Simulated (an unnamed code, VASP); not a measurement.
**One calculation of SnSe, two programs**

```
Sn Se
1.0
    -1.82112    1.82112    3.13731
     1.82112   -1.82112    3.13731
     1.82112    1.82112   -3.13731
Sn Se
1 1
Direct
  0.29191 0.29191 0.00000
  0.70809 0.70809 0.00000
```

Alike in both runs: task relaxation of cell and atoms; functional PBE; k mesh 6 × 6 × 6; occupations gaussian, width 0.1 eV; no spin polarisation.

|  | VASP | unnamed code |
| --- | --- | --- |
| version | VASP 6.6.1 | unnamed code |
| potentials or method | VASP PAW PBE potentials, release 64 (Sn_d, Se) | scalar-relativistic, plane waves, PAW |
| plane-wave cutoff (eV) | 600 | 420 |
| valence electrons in the cell | 20 | 30 |

|  | VASP | unnamed code | unnamed code less VASP |
| --- | --- | --- | --- |
| gap on the k mesh at the Fermi level, each at its own relaxed structure (eV) | 0.58 | 0.56 | -0.024 |
| relaxed volume (Å³/atom) | 27.79 | 27.69 | -0.097 |
| relaxed length of the cell vector where the two differ most in proportion (Å) | 4.285 | 4.280 | -0.0050 |

VASP's potentials hold 20 valence electrons a cell and the unnamed code's 30, so a difference there can come from the potentials and not from the codes.

Noted on VASP's run: the volume moved by over 15 %.

Cost of the runs:

|  | VASP | unnamed code |
| --- | --- | --- |
| wall time | not given | 32 s |
| run on | 1 core | 1 thread |
| processor | Intel Xeon 8259CL | Arm Neoverse V1 |
| launch command | `mpirun -np 1 vasp_std > vasp.out` | `dft run input.yaml --threads 1 --pin off --max-ram 2560MiB --backend cpu --events-out ev --progress --plain --runs-dir out` |

Each time is that of a single run on a host shared with other jobs, which can slow it. The unnamed code's time covers its whole relaxation, of 10 steps. The unnamed code was a development build.
